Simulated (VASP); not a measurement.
A run of VASP 6.6.1:

INCAR

```
PREC = Accurate
ENCUT = 600
EDIFF = 1E-6
ISMEAR = 0
SIGMA = 0.2
LREAL = False
LASPH = True
NELM = 120
ALGO = Normal
ISIF = 2
LWAVE = False
LCHARG = False
GGA = PE
NBANDS = 39
GGA_COMPAT = False
```

Contents of KPOINTS:

```
Automatic mesh
0
Gamma
  4 4 4
```

Contents of POSCAR:

```
Cd2O
1.0
   -3.5392806366      3.5392806366      2.4674731233
    3.5392806366     -3.5392806366      2.4674731233
    3.5392806366      3.5392806366     -2.4674731233
Cd O
4 2
Direct
    0.0000000000      0.3066845295      0.3066845295
    0.0000000000      0.6933154705      0.6933154705
    0.3066845295      0.0000000000      0.3066845295
    0.6933154705      0.0000000000      0.6933154705
    0.0000000000      0.0000000000      0.0000000000
    0.5000000000      0.5000000000      0.0000000000
```

Potentials or basis: VASP PAW PBE potentials, release 64 (Cd, O).

Command:

```console
$ cat potpaw_PBE.64/Cd/POTCAR potpaw_PBE.64/O/POTCAR > POTCAR
$ mpirun -np 1 vasp_std > vasp.out
```

Hardware: 1 thread of Intel Xeon 8481C, on a shared host.

Q: Estimate the wall time of this run.

A: Run time: 2.8 min on 1 thread of Intel Xeon 8481C, with other jobs on the host, peak memory 0.34 GiB. Counts: scf iterations 17, k points 13.
